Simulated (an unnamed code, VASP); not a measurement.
Cu3OF3: VASP beside the unnamed code

Contents of INCAR:

```
  PREC = Accurate
  ENCUT = 520
  EDIFF = 1E-7
  ISMEAR = 0
  SIGMA = 0.1
  LREAL = F
  LASPH = T
  NELM = 150
  ALGO = Normal
  ISIF = 2
  LWAVE = F
  LCHARG = T
  ISPIN = 2
  MAGMOM = 0.42 0.42 0.42 0.18 0 0 0
  LORBIT = 11
  LMAXMIX = 4
  LELF = T
  LVHAR = T
  NBANDS = 43
```

The input KPOINTS:

```
Automatic mesh
0
Gamma
  10 10 10
```

The input POSCAR:

```
Cu3OF3
1.0
    4.2734130561      0.0000000000      0.0000000000
    0.0000000000      4.2734130561      0.0000000000
    0.0000000000      0.0000000000      4.2734130561
Cu O F
3 1 3
Direct
    0.5000000000      0.5000000000      0.0000000000
    0.0000000000      0.5000000000      0.5000000000
    0.5000000000      0.0000000000      0.5000000000
    0.5000000000      0.5000000000      0.5000000000
    0.5000000000      0.0000000000      0.0000000000
    0.0000000000      0.5000000000      0.0000000000
    0.0000000000      0.0000000000      0.5000000000
```

Input for the unnamed code:

```yaml
crystal:
  lattice:
    - [4.2734130561, 0.0, 0.0]
    - [0.0, 4.2734130561, 0.0]
    - [0.0, 0.0, 4.2734130561]
  atoms:
    - { symbol: Cu, position: [0.5, 0.5, 0.0], spin: 0.42 }
    - { symbol: Cu, position: [0.0, 0.5, 0.5], spin: 0.42 }
    - { symbol: Cu, position: [0.5, 0.0, 0.5], spin: 0.42 }
    - { symbol: O, position: [0.5, 0.5, 0.5], spin: 0.18 }
    - { symbol: F, position: [0.5, 0.0, 0.0] }
    - { symbol: F, position: [0.0, 0.5, 0.0] }
    - { symbol: F, position: [0.0, 0.0, 0.5] }
basis:
  ecutwfc: 420
kpoints:
  mp_grid: { grid: [10, 10, 10] }
  band_path:
    path:
      - [[0.0, 0.0, 0.0], [0.0, 0.5, 0.0], [0.5, 0.5, 0.0], [0.0, 0.0, 0.0], [0.5, 0.5, 0.5], [0.0, 0.5, 0.0]]
      - [[0.5, 0.5, 0.5], [0.5, 0.5, 0.0]]
    npoints: 14
hamiltonian:
  xc: lda
scf:
  occupations: { method: gaussian, width: 0.1 }
  n_extra_bands: 17
output:
  forces: true
  stress: true
  eigenvalues: true
  populations: true
  dos: { projected: true, de: 0.02, nscf_kmesh: { grid: [12, 12, 12] } }
  bader: true
  write_density: true
  write_potential: true
  elf: true
  volumetric_format: npy
magnetization:
  spin_polarized: true
```

Alike in both runs: task single point; functional LDA; k mesh 10 × 10 × 10; occupations gaussian, width 0.1 eV; collinear spin.

|  | VASP | unnamed code |
| --- | --- | --- |
| version | VASP 6.6.1 | unnamed code |
| potentials or method | VASP PAW LDA potentials, release 64 (Cu, O, F) | scalar-relativistic, plane waves, PAW |
| plane-wave cutoff (eV) | 520 | 420 |
| valence electrons in the cell | 60 | 84 |

|  | VASP | unnamed code | unnamed code less VASP |
| --- | --- | --- | --- |
| gap on the k mesh at the Fermi level (eV) | none | none | - |
| pressure (GPa) | -13.1 | -13.1 | -0.08 |
| net moment per atom (μB) | 0.03 | 0.08 | +0.049 |
| size of the moment on the site where the two differ most (μB) | 0.06 | 0.14 | +0.087 |

LDA's correlation is that of Perdew and Zunger in VASP and of Perdew and Wang (1992) in the unnamed code. Site moments also hang on the region over which each program counts them. A gap of «none» marks a metal or a gap that the smearing closes. VASP's potentials hold 60 valence electrons a cell and the unnamed code's 84, so a difference there can come from the potentials and not from the codes.

How long it took:

|  | VASP | unnamed code |
| --- | --- | --- |
| wall time | not given | 161 s |
| run on | 1 core | 1 thread |
| processor | Intel Xeon 8259CL | Intel Xeon Platinum 8259CL (Skylake/Cascade Lake) |
| launch command | `mpirun -np 1 vasp_std > vasp.out` | `dft run input.yaml --threads 1 --pin off --max-ram 2048MiB --backend cpu --events-out ev --progress --plain --runs-dir out` |

Each time is that of a single run on a shared host, so it is rough. A run may also have computed things that aren't shown. The unnamed code was a development build. These times show the scale of the cost.
